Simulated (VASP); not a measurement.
Set up this calculation in VASP 6.6.1, as the native input.

* Task: relaxation of cell and atoms
* Functional: PBE
* Potentials or basis: VASP PAW PBE potentials, release 64 (Bi_d, Se)
* Cutoff: 500 eV
* k mesh: 3 × 3 × 3
* Occupations: gaussian, width 0.2 eV
* Spin: no spin polarisation
* Dipole correction: no
* Further INCAR settings: ALGO = Normal; EDIFF = 1e-07; IBRION = 2; EDIFFG = -0.08; NSW = 36; ISIF = 3

The structure of BiSe4 lies in POSCAR:

```
BiSe4
1.0
    3.2947606000      1.9022309200      3.6907878800
   -3.2947606000      1.9022309200      3.6907878800
    0.0000000000     -3.8044618400      3.6907878800
Bi Se
1 4
Direct
    0.0000000000      0.0000000000      0.0000000000
    0.5000000000      0.5000000000      0.0000000000
    0.0000000000      0.5000000000      0.5000000000
    0.5000000000      0.0000000000      0.5000000000
    0.5000000000      0.5000000000      0.5000000000
```

The cell was generated, and may not be a known phase.

The input as run:

INCAR

```
  PREC = Accurate
  ENCUT = 500
  EDIFF = 1E-7
  ISMEAR = 0
  SIGMA = 0.2
  LREAL = False
  LASPH = True
  NELM = 120
  ALGO = Normal
  ISIF = 3
  LWAVE = False
  LCHARG = False
  GGA = PE
  IBRION = 2
  NSW = 36
  EDIFFG = -0.08
  GGA_COMPAT = False
  NELMIN = 4
```

KPOINTS

```
Automatic mesh
0
Gamma
  3 3 3
```

Potentials or basis: VASP PAW PBE potentials, release 64 (Bi_d, Se).

Run with:

```sh
$ cat potpaw_PBE.64/Bi_d/POTCAR potpaw_PBE.64/Se/POTCAR > POTCAR
$ mpirun -np 1 vasp_std > vasp.out
```

Results of the run:

```yaml
Relaxed_volume: 26.37 Å³/atom
Relaxed_cell: a = 5.090 Å, b = 5.090 Å, c = 5.090 Å, α = 89.89°, β = 89.89°, γ = 89.89°
Space_group_after_relaxing_to_0.1_Å: Pm-3m (No. 221)
Energy_gained_by_relaxing: 123.1 meV/atom
Ionic_steps: 23
Pressure_after_relaxing: -0.1 GPa
Band_gap_on_the_k_mesh: zero (an odd number of electrons rules out a gap without spin polarisation)
```

Caveat: the k points lie up to 0.41 Å⁻¹ apart in the final cell, too coarse for converged energies and pressures of a metal; spin-orbit coupling is left out, which moves the levels of the heavy elements; an odd number of electrons without spin polarisation forces a metal; a magnetic or distorted state may lie lower.

Run time: 6.1 min on 1 thread of Intel(R) Xeon(R) Processor (Emerald Rapids), with other jobs on the host, peak memory 0.25 GiB.
